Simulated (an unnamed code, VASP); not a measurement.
**One calculation of Li2H, two programs**

INCAR

```
PREC     = Accurate       # precision mode
ENCUT    = 600            # plane-wave cutoff, eV
EDIFF    = 1E-6           # SCF threshold, eV
ISMEAR   = 0              # smearing method
SIGMA    = 0.1            # smearing width, eV
LREAL    = F              # projectors in reciprocal space
LASPH    = T              # aspherical terms in the spheres
NELM     = 80             # most SCF steps
ALGO     = Normal         # electronic algorithm
ISIF     = 3              # what is computed and relaxed
LWAVE    = F              # write WAVECAR
LCHARG   = F              # write CHGCAR
GGA      = PE             # functional
IBRION   = 2              # ionic algorithm
NSW      = 100            # ionic steps
EDIFFG   = -0.01          # ionic threshold
```

KPOINTS

```
regular mesh
0
Gamma
  18 18 10
```

The input POSCAR:

```
Li2H
1.0
    1.3545700709     -2.7603954352      0.0000000000
    1.3545700709      2.7603954352      0.0000000000
    0.0000000000      0.0000000000      5.3056085058
Li H
2 1
Direct
    0.0000000000      0.0000000000      0.7622813398
    0.0000000000      0.0000000000      0.2377186602
    0.5000000000      0.5000000000      0.0000000000
```

Input for the unnamed code:

```yaml
crystal:
  lattice:
    - [1.3545700709, -2.7603954352, 0.0]
    - [1.3545700709, 2.7603954352, 0.0]
    - [0.0, 0.0, 5.3056085058]
  atoms:
    - { symbol: Li, position: [0.0, 0.0, 0.7622813398] }
    - { symbol: Li, position: [0.0, 0.0, 0.2377186602] }
    - { symbol: H, position: [0.5, 0.5, 0.0] }
basis:
  ecutwfc: 420
kpoints:
  mp_grid: { grid: [18, 18, 10] }
hamiltonian:
  xc: pbe
scf:
  occupations: { method: gaussian, width: 0.1 }
output:
  forces: true
  stress: true
  eigenvalues: true
  write_density: true
  write_potential: true
  elf: true
  volumetric_format: npy
relax:
  adjacent_minimum: "off"
  f_tol: 0.01
  max_steps: 80
  cell: { stress_tol: 0.05 }
```

Alike in both runs: task relaxation of cell and atoms; functional PBE; k mesh 18 × 18 × 10; occupations gaussian, width 0.1 eV; no spin polarisation.

```csv
,VASP,unnamed code
version,VASP 6.6.1,unnamed code
potentials or method,"VASP PAW PBE potentials, release 64 (Li_sv, H)","scalar-relativistic, plane waves, PAW"
plane-wave cutoff (eV),600,420
valence electrons in the cell,7,7
```

The unnamed code gave:

* gap on the k mesh at the Fermi level, each at its own relaxed structure (eV): none
* relaxed volume (Å³/atom): 13.24
* relaxed length of the cell vector where the two differ most in proportion (Å): 3.054

What did VASP give for the same quantities?

gap on the k mesh at the Fermi level, each at its own relaxed structure (eV): none; relaxed volume (Å³/atom): 13.11; relaxed length of the cell vector where the two differ most in proportion (Å): 3.037.

A gap of «none» marks a metal or a gap that the smearing closes.

Noted on VASP's run: the cutoff is under 1.25 times that of the potentials, so the pressure is a little rough.

Run times:

|  | unnamed code | VASP |
| --- | --- | --- |
| wall time | 22 s | not given |
| run on | 1 thread | 1 core |
| processor | AMD EPYC 9R45 (Zen 5) | Intel Xeon 8259CL |
| launch command | `dft run input.yaml --threads 1 --pin off --max-ram 2048MiB --backend cpu --events-out ev --progress --plain --runs-dir out` | `mpirun -np 1 vasp_std > vasp.out` |

Each time is that of a single run on a host shared with other jobs, which can slow it. The unnamed code's time covers its whole relaxation, of 5 steps. The unnamed code was a development build. These times show the scale of the cost.
